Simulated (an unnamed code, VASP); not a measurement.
# IrRu: VASP beside the unnamed code

INCAR

```
  ALGO = Normal
  EDIFF = 1E-6
  ENCUT = 560
  GGA = CA
  GGA_COMPAT = False
  ISIF = 2
  ISMEAR = 0
  LASPH = True
  LCHARG = False
  LREAL = False
  LWAVE = False
  NBANDS = 24
  NELM = 120
  PREC = Accurate
  SIGMA = 0.15
```

KPOINTS

```
k-points
0
Gamma
  24 24 12
```

POSCAR

```
IrRu
1.0
    2.8017092224      0.0000000000      0.0000000000
   -1.4008546112      2.4263513606      0.0000000000
    0.0000000000      0.0000000000      4.0965326000
Ru Ir
1 1
Direct
    0.6666666667      0.3333333333      0.0000000000
    0.0000000000      0.0000000000      0.5000000000
```

Input for the unnamed code:

```yaml
crystal:
  lattice:
    - [2.8017092224, 0.0, 0.0]
    - [-1.4008546112, 2.4263513606, 0.0]
    - [0.0, 0.0, 4.0965326]
  atoms:
    - { symbol: Ru, position: [0.6666666667, 0.3333333333, 0.0] }
    - { symbol: Ir, position: [0.0, 0.0, 0.5] }
basis:
  ecutwfc: 420
kpoints:
  mp_grid: { grid: [24, 24, 12] }
hamiltonian:
  xc: lda
scf:
  occupations: { method: gaussian, width: 0.15 }
output:
  forces: true
  stress: true
  eigenvalues: true
```

Alike in both runs: task single point; functional LDA; k mesh 24 × 24 × 12; occupations gaussian, width 0.15 eV; no spin polarisation.

```csv
,VASP,unnamed code
version,VASP 6.6.1,unnamed code
potentials or method,"VASP PAW LDA potentials, release 64 (Ru_sv, Ir_sv_GW)","scalar-relativistic, plane waves, PAW"
plane-wave cutoff (eV),560,420
valence electrons in the cell,33,33
```

|  | VASP | unnamed code | unnamed code less VASP |
| --- | --- | --- | --- |
| gap on the k mesh at the Fermi level (eV) | none | none | - |
| pressure (GPa) | -8.0 | -8.0 | -0.01 |
| traceless stress, the component that is largest in VASP (GPa) | 22.69 | 22.65 | -0.046 |

LDA's correlation is that of Perdew and Zunger in VASP and of Perdew and Wang (1992) in the unnamed code. A gap of «none» marks a metal or a gap that the smearing closes.

Spin-orbit coupling is off throughout.
